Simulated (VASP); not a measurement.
# Si (a cell with a defect) in VASP: notebook, part 2 of 2

VASP 6.6.1.

### 4 Single point, LDA

File INCAR:

```
SYSTEM = Si
  PREC = Accurate
  ENCUT = 400
  EDIFF = 1E-6
  ISMEAR = 0
  SIGMA = 0.05
  LREAL = .False.
  LASPH = .True.
  NELM = 120
  ALGO = Normal
  ISIF = 2
  LWAVE = .False.
  LCHARG = .True.
  GGA = CA
  LELF = .True.
  LVHAR = .True.
  NBANDS = 48
  GGA_COMPAT = .False.
```

File KPOINTS:

```
Automatic mesh
0
Gamma
  2 2 2
  0 0 0
```

File POSCAR:

```
Si
1.0
    0.0000000000      5.4300000000      5.4300000000
    5.4300000000      0.0000000000      5.4300000000
    5.4300000000      5.4300000000      0.0000000000
Si
17
Direct
   -0.0147964088     -0.0151085635     -0.0152848066
    0.1103844383      0.1098282689      0.1096315838
    0.0083864641      0.0076061694      0.4776531308
    0.1283011050      0.1279576427      0.6141716390
    0.0080653775      0.4778690608      0.0075830571
    0.1281562615      0.6143371087      0.1278192449
    0.0102869245      0.4992303867      0.4990845304
    0.1444464088      0.6178907919      0.6178900552
    0.4784173112      0.0074044199      0.0077022099
    0.6146428177      0.1278426335      0.1278393186
    0.4995424494      0.0099785451      0.4990798343
    0.6185283610      0.1438491713      0.6178305709
    0.4994523941      0.4991452118      0.0099360037
    0.6185264273      0.6178299263      0.1438378453
    0.5123446593      0.5117686004      0.5117091160
    0.6369868324      0.6366923573      0.6366279006
    0.8471353591      0.8467478821      0.8462941068
```

Potentials or basis: VASP PAW LDA potentials, release 64 (Si).

Launch:

```bash
$ cat potpaw_LDA.64/Si/POTCAR > POTCAR
$ mpirun -np 1 vasp_std > vasp.out
```

OUTCAR:

```text
SYSTEM = Si
   PREC = Accurate
   ENCUT = 400
   EDIFF = 1E-6
   ISMEAR = 0
   LREAL = .False.
   LASPH = .True.
   NELM = 120
   ISIF = 2
   GGA = CA

 ion  position               nearest neighbor table
   1  0.985  0.985  0.985-   6 2.34   4 2.34  10 2.34   2 2.35  17 2.60
   2  0.110  0.110  0.110-   9 2.32   3 2.32   5 2.32   1 2.35
   3  0.008  0.008  0.478-   2 2.32   4 2.36  17 2.37   8 2.45  12 2.45
   4  0.128  0.128  0.614-  11 2.33   7 2.33   1 2.34   3 2.36  17 3.08
   5  0.008  0.478  0.008-   2 2.32   6 2.36  17 2.37  14 2.44   8 2.45
   6  0.128  0.614  0.128-   7 2.33  13 2.33   1 2.34   5 2.36  17 3.08
   7  0.010  0.499  0.499-   6 2.33   4 2.33   8 2.33  16 2.35
   8  0.144  0.618  0.618-  15 2.32   7 2.33   5 2.45   3 2.45  17 2.54
   9  0.478  0.007  0.008-   2 2.32  10 2.36  17 2.37  14 2.45  12 2.45
  10  0.615  0.128  0.128-  11 2.33  13 2.33   1 2.34   9 2.36  17 3.08
  11  0.500  0.010  0.499-   4 2.33  10 2.33  12 2.33  16 2.35
  12  0.619  0.144  0.618-  15 2.32  11 2.33   3 2.45   9 2.45  17 2.54
  13  0.499  0.499  0.010-   6 2.33  10 2.33  14 2.33  16 2.35
  14  0.619  0.618  0.144-  15 2.32  13 2.33   5 2.44   9 2.45  17 2.54
  15  0.512  0.512  0.512-  14 2.32   8 2.32  12 2.32  16 2.35
  16  0.637  0.637  0.637-  11 2.35   7 2.35  13 2.35  15 2.35
[... 212 lines left out ...]
      5      -3.4961      2.00000
      6      -2.7200      2.00000
[... 381 lines left out ...]
     45      10.0898      0.00000
     46      10.3397      0.00000
 [bands above 46 left out]

------------------------ aborting loop because EDIFF is reached ----------------------------------------

  FORCE on cell =-STRESS in cart. coord.  units (eV):
  Direction    XX          YY          ZZ          XY          YZ          ZX
  --------------------------------------------------------------------------------------
  -------------------------------------------------------------------------------------
  Total        2.6324732      2.6352704      2.6168833     -1.1930330     -1.1920969     -1.2033788
  in kB       13.1717980     13.1857941     13.0937924     -5.9694396     -5.9647558     -6.0212055
  external PRESSURE =      13.1504615 kB  Pullay stress =       0.0000000 kB

 VOLUME and BASIS-vectors are now :
 -----------------------------------------------------------------------------
  energy-cutoff  :      400.00
  volume of cell :      320.21
      direct lattice vectors                 reciprocal lattice vectors
     0.000000000  5.430000000  5.430000000    -0.092081031  0.092081031  0.092081031
     5.430000000  0.000000000  5.430000000     0.092081031 -0.092081031  0.092081031
     5.430000000  5.430000000  0.000000000     0.092081031  0.092081031 -0.092081031

 POSITION                                       TOTAL-FORCE (eV/Angst)
 -----------------------------------------------------------------------------------
     10.69496     10.69666     10.69762        -0.021512     -0.021479     -0.021432
      1.19167      1.19469      1.19576        -0.022013     -0.022708     -0.022346
      2.63496      2.63920      0.08684        -0.021575     -0.024259     -0.074636
      4.02976      4.03163      1.39149        -0.001101     -0.000249     -0.011164
      2.63601      0.08497      2.63862        -0.021576     -0.074918     -0.021205
      4.02991      1.38995      4.03174        -0.002342     -0.011188     -0.000491
[... 9 lines left out ...]
      6.91413      6.91573      6.91608        -0.088465     -0.087018     -0.087979
      9.19322      9.19532      9.19779         0.396434      0.399139      0.395279
 -----------------------------------------------------------------------------------
    total drift:                                0.000259      0.000181      0.000177

  FREE ENERGIE OF THE ION-ELECTRON SYSTEM (eV)
  ---------------------------------------------------
  free  energy   TOTEN  =       -97.2977838215 eV

  energy  without entropy=      -97.2862390604  energy(sigma->0) =      -97.29201144
```

stdout:

```text
POSCAR found type information on POSCAR Si
 POSCAR found :  1 types and      17 ions
 scaLAPACK will be used
 -----------------------------------------------------------------------------
|                                                                             |
|                                                                             |
|     You have a (more or less) 'large supercell' and for larger cells it     |
|     might be more efficient to use real-space projection operators.         |
|     Therefore, try LREAL= Auto in the INCAR file.                           |
|     Mind: For very accurate calculation, you might also keep the            |
|     reciprocal projection scheme (i.e. LREAL=.FALSE.).                      |
|                                                                             |
 -----------------------------------------------------------------------------

 LDA part: xc-table for (Slater(with rela. corr.)+CA(PZ))
 , standard interpolation
 POSCAR, INCAR and KPOINTS ok, starting setup
 FFT: planning ... GRIDC
 FFT: planning ... GRID_SOFT
 FFT: planning ... GRID
 WAVECAR not read
 entering main loop
```

Run time: 96 s. Hardware: 1 thread of Intel Xeon 8481C, shared host; peak memory 0.27 GiB.

Results:

```
Free energy            : -97.2978 eV
Pressure               : 1.3 GPa
Largest force          : 0.688 eV/Å
Band gap on the k mesh : zero (bands 34 and 35 overlap by 0.07 eV)
```

Forces in eV/Å, atoms in the order of the input:
```
Si  -0.022 -0.021 -0.021
Si  -0.022 -0.023 -0.022
Si  -0.022 -0.024 -0.075
Si  -0.001  0.000 -0.011
Si  -0.022 -0.075 -0.021
Si  -0.002 -0.011  0.000
Si  -0.015 -0.014 -0.014
Si   0.012 -0.021 -0.021
Si  -0.072 -0.024 -0.021
Si  -0.012 -0.002 -0.001
Si  -0.015 -0.014 -0.014
Si  -0.020  0.013 -0.021
Si  -0.015 -0.014 -0.014
Si  -0.021 -0.022  0.011
Si  -0.060 -0.061 -0.062
Si  -0.088 -0.087 -0.088
Si   0.396  0.399  0.395
```

Caveat: the k points lie up to 0.50 Å⁻¹ apart.
